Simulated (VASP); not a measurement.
The system is AlN.

```
Al N
1.0
     3.11100    0.00000    0.00000
    -1.55550    2.69421    0.00000
     0.00000    0.00000    4.97800
Al N
2 2
Direct
  0.33333 0.66667 0.00000
  0.66667 0.33333 0.50000
  0.33333 0.66667 0.38500
  0.66667 0.33333 0.88500
```

```yaml
Program: VASP 6.6.1
Task: relaxation of cell and atoms
Functional: LDA
Potentials_or_basis: VASP PAW LDA potentials, release 64 (Al, N)
Cutoff: 600 eV
k_mesh: 9 × 9 × 6
Occupations: fermi-dirac, width 0.02 eV
Spin: no spin polarisation
```

At the start: pressure -3.9 GPa; volume 10.43 Å³/atom.

Question: Where does the relaxation end?

Answer: Over 8 steps the energy falls by 3.1 meV/atom and the volume is 10.24 Å³/atom (-1.9 %); space group P6_3mc (No. 186, to 0.1 Å) before and after.

Step by step:
```
step  energy change (eV)  largest force (eV/Å)  pressure (GPa)  volume (Å³)
   1              0.0000                0.1863           -3.87        41.72
   2             -0.0024                0.1220            3.88        40.22
   3             -0.0121                0.0369            0.09        40.92
   4             -0.0121                0.0335            0.17        40.90
   5             -0.0123                0.0030            0.06        40.93
   6             -0.0124                0.0166           -0.01        40.94
   7             -0.0124                0.0078           -0.05        40.96
   8             -0.0124                0.0024           -0.03        40.95
```

Final structure:
```xyz
4
Lattice="3.0913 0.0000 0.0000 -1.5457 2.6772 0.0000 0.0000 0.0000 4.9481" Properties=species:S:1:pos:R:3 pbc="T T T"
Al    0.0000    1.7848    0.0077
Al    1.5457    0.8924    2.4817
N     0.0000    1.7848    1.8974
N     1.5457    0.8924    4.3715
```

The LDA cell relaxation behind this (4 atoms in its input) needed 2.7 min of wall time on one MPI rank of Intel Xeon 8481C. Command: `mpirun -np 1 vasp_std > vasp.out`. The host was shared with other jobs.
